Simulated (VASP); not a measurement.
Wanted: the native input for a VASP 6.6.1 run.

* Task: single point
* Functional: PBE
* Dispersion: D3(BJ)
* Potentials or basis: VASP PAW PBE potentials, release 64 (S, Hf_pv)
* Cutoff: 400 eV
* k mesh: 12 × 12 × 1
* Occupations: gaussian, width 0.04 eV
* Spin: no spin polarisation
* Dipole correction: yes
* Further INCAR settings: ALGO = Normal; EDIFF = 1e-06; NBANDS = 18; NELMDL = -8

The structure of HfS2 lies in POSCAR:

```
HfS2
1.0
    3.6623875009      0.0000000000      0.0000000000
   -1.8311937505      3.1717206143      0.0000000000
    0.0000000000      0.0000000000     23.7000000000
S Hf
2 1
Direct
    0.3333333333      0.6666666667      0.3210865876
    0.6666666667      0.3333333333      0.4420433064
    0.0000000000      0.0000000000      0.3816196691
```

The input as run:

INCAR

```
ALGO = Normal ; DIPOL = 0.5 0.5 0.382
EDIFF = 1E-6 ; ENCUT = 400
GGA = PE ; GGA_COMPAT = F
IDIPOL = 3 ; ISIF = 2
ISMEAR = 0 ; IVDW = 12
LASPH = T ; LCHARG = F
LDIPOL = T ; LREAL = F
LWAVE = F ; NBANDS = 18
NELM = 120 ; NELMDL = -8
PREC = Accurate ; SIGMA = 0.04
```

KPOINTS

```
k-points
0
Gamma
  12 12 1
```

Potentials or basis: VASP PAW PBE potentials, release 64 (S, Hf_pv).

Launch:

```bash
$ cat potpaw_PBE.64/S/POTCAR potpaw_PBE.64/Hf_pv/POTCAR > POTCAR
$ mpirun -np 1 vasp_std > vasp.out
```

It gave:

- Largest force: 0.049 eV/Å
- Band gap on the k mesh: 1.38 eV (least direct gap 2.10 eV)
- Dispersion energy per atom: -0.224 eV

Caveat: spin-orbit coupling is left out, which moves the levels of the heavy elements.

Run time: 110 s on 1 thread of AMD EPYC (Zen 3) (shared host), peak memory 0.26 GiB.
